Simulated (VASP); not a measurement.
# Si (Fd-3m) in VASP: further runs

Si is run at these levels: LDA; tasks: single point, relaxation of cell and atoms.

Program: VASP 6.6.1. These are calculated values, not measurements. Logs are shortened: lines on timing, memory, paths and dates and some standing lists are left out, and cuts for length are marked.

**1. The cell of the first run**

Symmetry: Fd-3m, No. 227, cubic system. The conventional cell has a = 5.401 Å, b = 5.401 Å, c = 5.401 Å, α = 90.00°, β = 90.00°, γ = 90.00°. Within 3.1 Å of Si (site symmetry -43m) lie 4 Si at 2.34 Å.

**2. Single point, LDA**

Contents of INCAR:

```
SYSTEM = Si
  PREC = Accurate
  ENCUT = 500
  EDIFF = 1E-6
  ISMEAR = 0
  SIGMA = 0.02
  LREAL = .FALSE.
  LASPH = .TRUE.
  NELM = 120
  ALGO = Normal
  ISIF = 2
  LWAVE = .FALSE.
  LCHARG = .FALSE.
  GGA = CA
  NBANDS = 11
  GGA_COMPAT = .FALSE.
```

Contents of KPOINTS:

```
regular mesh
0
G
  12 12 12
  0 0 0
```

Contents of POSCAR:

```
Si
1.0
    0.0000000000      2.7007329044      2.7007329044
    2.7007329044      0.0000000000      2.7007329044
    2.7007329044      2.7007329044      0.0000000000
Si
2
Direct
    0.0000000000      0.0000000000      0.0000000000
    0.2500000000      0.2500000000      0.2500000000
```

Potentials or basis: VASP PAW LDA potentials, release 64 (Si).

The run is started by

```
cat potpaw_LDA.64/Si/POTCAR > POTCAR
mpirun -np 1 vasp_std > vasp.out
```

OUTCAR:

```text
SYSTEM = Si
   PREC = Accurate
   ENCUT = 500
   EDIFF = 1E-6
   ISMEAR = 0
   LREAL = .FALSE.
   LASPH = .TRUE.
   NELM = 120
   ISIF = 2
   GGA = CA

 ion  position               nearest neighbor table
   1  0.000  0.000  0.000-   2 2.34   2 2.34   2 2.34   2 2.34
   2  0.250  0.250  0.250-   1 2.34   1 2.34   1 2.34   1 2.34

  LATTYP: Found a face centered cubic cell.
 ALAT       =     5.4014658088

  Lattice vectors:

 A1 = (   0.0000000000,   2.7007329044,   2.7007329044)
 A2 = (   2.7007329044,   0.0000000000,   2.7007329044)
 A3 = (   2.7007329044,   2.7007329044,   0.0000000000)

Analysis of symmetry for initial positions (statically):
=====================================================================
 Subroutine PRICEL returns:
 Original cell was already a primitive cell.

 Routine SETGRP: Setting up the symmetry group for a
 face centered cubic supercell.

 Subroutine GETGRP returns: Found 48 space group operations
 (whereof 24 operations were pure point group operations)
 out of a pool of 48 trial point group operations.

The static configuration has the point symmetry T_d .
 The point group associated with its full space group is O_h .

Analysis of symmetry for dynamics (positions and initial velocities):
=====================================================================
 Subroutine PRICEL returns:
 Original cell was already a primitive cell.

 Routine SETGRP: Setting up the symmetry group for a
 face centered cubic supercell.

 Subroutine GETGRP returns: Found 48 space group operations
 (whereof 24 operations were pure point group operations)
 out of a pool of 48 trial point group operations.

The dynamic configuration has the point symmetry T_d .
 The point group associated with its full space group is O_h .

 Subroutine INISYM returns: Found 48 space group operations
 (whereof 24 operations are pure point group operations),
 and found     1 'primitive' translations

----------------------------------------------------------------------------------------

                                     Primitive cell

  volume of cell :      39.3981

  direct lattice vectors                    reciprocal lattice vectors
     0.000000000  2.700732904  2.700732904    -0.185134931  0.185134931  0.185134931
     2.700732904  0.000000000  2.700732904     0.185134931 -0.185134931  0.185134931
     2.700732904  2.700732904  0.000000000     0.185134931  0.185134931 -0.185134931

  length of vectors
     3.819413102  3.819413102  3.819413102     0.320663107  0.320663107  0.320663107

  position of ions in fractional coordinates (direct lattice)
     0.000000000  0.000000000  0.000000000
     0.250000000  0.250000000  0.250000000

  ion indices of the primitive-cell ions
   primitive index   ion index
                 1           1
                 2           2

----------------------------------------------------------------------------------------

 KPOINTS: regular mesh

Automatic generation of k-mesh.
 Grid dimensions read from file:
 generate k-points for:   12   12   12

 Generating k-lattice:

  Cartesian coordinates                     Fractional coordinates (reciprocal lattice)
    -0.015427911  0.015427911  0.015427911     0.083333333  0.000000000  0.000000000
     0.015427911 -0.015427911  0.015427911     0.000000000  0.083333333  0.000000000
     0.015427911  0.015427911 -0.015427911     0.000000000  0.000000000  0.083333333

  Length of vectors
     0.026721926  0.026721926  0.026721926

  Shift w.r.t. Gamma in fractional coordinates (k-lattice)
     0.000000000  0.000000000  0.000000000

 Subroutine IBZKPT returns following result:
 ===========================================

 Found     72 irreducible k-points:

 Following reciprocal coordinates:
            Coordinates               Weight
  0.000000  0.000000  0.000000      1.000000
  0.083333  0.000000  0.000000      8.000000
  0.166667  0.000000  0.000000      8.000000
  0.250000  0.000000  0.000000      8.000000
  0.333333  0.000000  0.000000      8.000000
  0.416667  0.000000  0.000000      8.000000
[... 16 lines left out ...]
  0.500000  0.166667  0.000000     24.000000
 -0.416667  0.166667  0.000000     24.000000
 [... further k-points ...]
   k-points           NKPTS =     72   k-points in BZ     NKDIM =     72   number of bands    NBANDS=     11
   number of dos      NEDOS =    301   number of ions     NIONS =      2
   total plane-waves  NPLWV =  21952
   dimension x,y,z NGX =    28 NGY =   28 NGZ =   28
   dimension x,y,z NGXF=    56 NGYF=   56 NGZF=   56
   ions per type =               2
   NGX,Y,Z   is equivalent  to a cutoff of  12.19, 12.19, 12.19 a.u.
   NGXF,Y,Z  is equivalent  to a cutoff of  24.37, 24.37, 24.37 a.u.
 SYSTEM =  Si
   PREC   = accura    normal or accurate (medium, high low for compatibility)
   ISTART =      0    job   : 0-new  1-cont  2-samecut
   ICHARG =      2    charge: 1-file 2-atom 10-const
   ISPIN  =      1    spin polarized calculation?
   LNONCOLLINEAR =      F non collinear calculations
   LSORBIT =      F    spin-orbit coupling
   LASPH  =      T    aspherical Exc in radial PAW
   ENCUT  =  500.0 eV  36.75 Ry    6.06 a.u.   6.96  6.96  6.96*2*pi/ulx,y,z
   NELM   =    120;   NELMIN=  2; NELMDL= -5     # of ELM steps
   EDIFF  = 0.1E-05   stopping-criterion for ELM
   LREAL  =      F    real-space projection
   EDIFFG = 0.1E-04   stopping-criterion for IOM
   NSW    =      0    number of steps for IOM
   IBRION =     -1    ionic relax: 0-MD 1-quasi-New 2-CG
   NFREE  =      0    steps in history (QN), initial steepest desc. (CG)
   ISIF   =      2    stress and relaxation
   ISYM   =      2    0-nonsym 1-usesym 2-fastsym
   POTIM  = 0.5000    time-step for ionic-motion
   TEBEG  =    0.0;   TEEND  =   0.0 temperature during run
   PSTRESS=    0.0 pullay stress
   NELECT =       8.0000    total number of electrons
   NUPDOWN=      -1.0000    fix difference up-down
   EMIN   =  10.00;   EMAX   =-10.00  energy-range for DOS
   EFERMI =   0.00;   METHOD = LEGACY
   ISMEAR =     0;   SIGMA  =   0.02  broadening in eV -4-tet -1-fermi 0-gaus
   EFERMI_NEDOS =   21; number of points for ismear=-14 and -15
   IALGO  =     38    algorithm
   IMIX   =      4    mixing-type and parameters
     AMIX     =   0.40;   BMIX     =  1.00
     AMIX_MAG =   1.60;   BMIX_MAG =  1.00
  volume/ion in A,a.u.               =      19.70       132.94
  Fermi-wavevector in a.u.,A,eV,Ry     =   0.962232  1.818355 12.597508  0.925891
  Thomas-Fermi vector in A             =   2.091673
   LORBIT       =      0    0 simple, 1 ext, 2 COOP (PROOUT), +10 PAW based schemes
   GGA     = CA    functional components
   LHFCALC =     F    Hartree Fock is set to
   AEXX    =    0.0000 exact exchange contribution
   IVDW    =     0    specifies the selected vdW correction
   LEPSILON=     F    determine dielectric tensor
   LRPA    =     F    only Hartree local field effects (RPA)
 non-spin polarized calculation
 Gauss-broadening in eV      SIGMA  =   0.02
  energy-cutoff  :      500.00
  volume of cell :       39.40
 maximum number of plane-waves:      1018
   NGX = 13   NGY = 13   NGZ = 13

 number of electron       8.0000001 magnetization

 Free energy of the ion-electron system (eV)
  ---------------------------------------------------
  ext. energy  EPLUGINS =         0.00000000
  ---------------------------------------------------
  free energy    TOTEN  =       -11.91969764 eV

  energy without entropy =      -11.91969764  energy(sigma->0) =      -11.91969764

 E-fermi :   6.0960     XC(G=0):  -9.6668

 val. band max:        5.9359404931   @ k =   0.0000   0.0000   0.0000
 cond. band min:       6.3775089404   @ k =   0.4167   0.4167   0.0000
 fundamental gap:      0.4415684473
 Fermi energy:         6.0959740862

 k-point     1 :       0.0000    0.0000    0.0000
  band No.  band energies     occupation
      1      -6.1325      2.00000
      2       5.9359      2.00000
      3       5.9359      2.00000
      4       5.9359      2.00000
      5       8.4670      0.00000
      6       8.4670      0.00000
      7       8.4670      0.00000
      8       9.3313      0.00000
      9      13.6722      0.00000
     10      13.6722      0.00000
     11      13.6827      0.00000

 k-point     2 :       0.0833    0.0000    0.0000
  band No.  band energies     occupation
      1      -6.0402      2.00000
      2       5.0670      2.00000
      3       5.7893      2.00000
      4       5.7893      2.00000
      5       8.5134      0.00000
      6       8.6821      0.00000
      7       8.6821      0.00000
      8       9.9863      0.00000
      9      13.3857      0.00000
     10      13.3857      0.00000
     11      14.0819      0.00000

 k-point     3 :       0.1667    0.0000    0.0000
  band No.  band energies     occupation
      1      -5.7661      2.00000
      2       3.5279      2.00000
      3       5.4784      2.00000
      4       5.4784      2.00000
      5       8.2503      0.00000
      6       9.1221      0.00000
      7       9.1221      0.00000
      8      11.3952      0.00000
      9      12.9992      0.00000
     10      12.9992      0.00000
     11      14.8516      0.00000

 k-point     4 :       0.2500    0.0000    0.0000
  band No.  band energies     occupation
      1      -5.3207      2.00000
      2       1.9636      2.00000
      3       5.1666      2.00000
      4       5.1666      2.00000
      5       7.9209      0.00000
      6       9.4120      0.00000
      7       9.4120      0.00000
      8      12.8334      0.00000
      9      13.1058      0.00000
     10      13.1058      0.00000
     11      14.7672      0.00000

 k-point     5 :       0.3333    0.0000    0.0000
  band No.  band energies     occupation
      1      -4.7334      2.00000
      2       0.5377      2.00000
      3       4.9251      2.00000
      4       4.9251      2.00000
      5       7.6511      0.00000
      6       9.4008      0.00000
      7       9.4008      0.00000
      8      13.6759      0.00000
      9      13.9056      0.00000
     10      13.9056      0.00000
     11      14.9723      0.00000
[... 211 lines left out ...]
 k-point    21 :       0.3333    0.1667    0.0000
  band No.  band energies     occupation
      1      -4.8137      2.00000
      2       1.4653      2.00000
      3       3.9062      2.00000
      4       4.1613      2.00000
      5       7.8196      0.00000
      6       9.9543      0.00000
      7      10.4118      0.00000
      8      10.9948      0.00000
      9      15.0176      0.00000
     10      15.0872      0.00000
     11      16.2356      0.00000

 k-point    22 :       0.4167    0.1667    0.0000
  band No.  band energies     occupation
      1      -4.1945      2.00000
      2       0.2096      2.00000
      3       3.4597      2.00000
      4       4.0782      2.00000
      5       7.8592      0.00000
      6      10.1669      0.00000
      7      10.8038      0.00000
      8      10.9254      0.00000
      9      15.7212      0.00000
     10      16.1401      0.00000
     11      16.7694      0.00000

 k-point    23 :       0.5000    0.1667    0.0000
  band No.  band energies     occupation
      1      -3.5960      2.00000
      2      -0.7450      2.00000
      3       3.1092      2.00000
      4       4.1346      2.00000
      5       7.8916      0.00000
      6      10.0113      0.00000
      7      10.5231      0.00000
      8      12.3122      0.00000
      9      15.2565      0.00000
     10      16.4170      0.00000
     11      17.6818      0.00000

 k-point    24 :      -0.4167    0.1667    0.0000
  band No.  band energies     occupation
      1      -3.4773      2.00000
      2      -0.9098      2.00000
      3       2.8900      2.00000
      4       4.3229      2.00000
      5       8.0445      0.00000
      6       9.9555      0.00000
      7      10.2933      0.00000
      8      13.8706      0.00000
      9      14.4281      0.00000
     10      14.7106      0.00000
     11      17.0343      0.00000

 [... further k-points ...]
[... 5 lines left out ...]
  --------------------------------------------------------------------------------------
  -------------------------------------------------------------------------------------
  Total        0.0178120      0.0178120      0.0178120      0.0000000      0.0000000     -0.0000000
  in kB        0.7243498      0.7243498      0.7243498      0.0000000      0.0000000     -0.0000000
  external PRESSURE =       0.7243498 kB  Pullay stress =       0.0000000 kB

 VOLUME and BASIS-vectors are now :
 -----------------------------------------------------------------------------
  energy-cutoff  :      500.00
  volume of cell :       39.40
      direct lattice vectors                 reciprocal lattice vectors
     0.000000000  2.700732904  2.700732904    -0.185134931  0.185134931  0.185134931
     2.700732904  0.000000000  2.700732904     0.185134931 -0.185134931  0.185134931
     2.700732904  2.700732904  0.000000000     0.185134931  0.185134931 -0.185134931

 POSITION                                       TOTAL-FORCE (eV/Angst)
 -----------------------------------------------------------------------------------
      0.00000      0.00000      0.00000         0.000000      0.000000      0.000000
      1.35037      1.35037      1.35037        -0.000000     -0.000000     -0.000000
 -----------------------------------------------------------------------------------
    total drift:                                0.000000      0.000000     -0.000000

  FREE ENERGIE OF THE ION-ELECTRON SYSTEM (eV)
  ---------------------------------------------------
  free  energy   TOTEN  =       -11.9196976405 eV

  energy  without entropy=      -11.9196976405  energy(sigma->0) =      -11.91969764
```

Run time: 14 s. Hardware: 1 thread of Intel Xeon (Emerald Rapids), shared host; peak memory 0.14 GiB.

Results:

* Free energy: -11.9197 eV
* Pressure: 0.1 GPa
* Band gap on the k mesh: 0.44 eV (least direct gap 2.53 eV)

**3. Relaxation of cell and atoms, LDA**

Contents of INCAR:

```
  PREC = Accurate
  ENCUT = 500
  EDIFF = 1E-7
  ISMEAR = 0
  SIGMA = 0.02
  LREAL = False
  LASPH = True
  NELM = 120
  ALGO = Normal
  ISIF = 3
  LWAVE = False
  LCHARG = False
  GGA = CA
  IBRION = 2
  NSW = 100
  EDIFFG = -0.002
  GGA_COMPAT = False
  NELMIN = 4
```

Contents of KPOINTS:

```
Automatic mesh
0
Gamma
  12 12 12
```

POSCAR is that of step 2.

Potentials or basis: VASP PAW LDA potentials, release 64 (Si).

The run is started by

```
cat potpaw_LDA.64/Si/POTCAR > POTCAR
mpirun -np 1 vasp_std > vasp.out
```

It took 51 s on 1 thread of Intel Xeon 8481C, shared host; peak memory 0.14 GiB.

It converged, with:

```
Free energy                           : -11.9197 eV
Relaxed volume                        : 19.71 Å³/atom
Relaxed cell                          : a = 3.820 Å, b = 3.820 Å, c = 3.820 Å, α = 60.00°, β = 60.00°, γ = 60.00°
Space group after relaxing (to 0.1 Å) : Fd-3m (No. 227)
Energy gained by relaxing             : 0.0 meV/atom
Ionic steps                           : 3
Pressure after relaxing               : 0.0 GPa
Band gap on the k mesh                : 0.44 eV (least direct gap 2.53 eV)
```

Final structure:
```
CELL_PARAMETERS angstrom
0.00000 2.70140 2.70140
2.70140 0.00000 2.70140
2.70140 2.70140 0.00000
ATOMIC_POSITIONS crystal
Si 0.00000 0.00000 0.00000
Si 0.25000 0.25000 0.25000
```

Levels at points of the mesh, in eV from the valence-band top:
```
           k point  band 1  band 2  band 3  band 4  band 5  band 6  band 7  band 8
(0.00, 0.00, 0.00)  -12.06    0.00    0.00    0.00    2.53    2.53    2.53    3.39
(0.50, 0.00, 0.00)   -9.69   -7.06   -1.21   -1.21    1.48    3.29    3.29    7.54
(0.50, 0.50, 0.00)   -7.86   -7.86   -2.89   -2.89    0.58    0.58   10.11   10.11
```

A k mesh can miss the band edges.
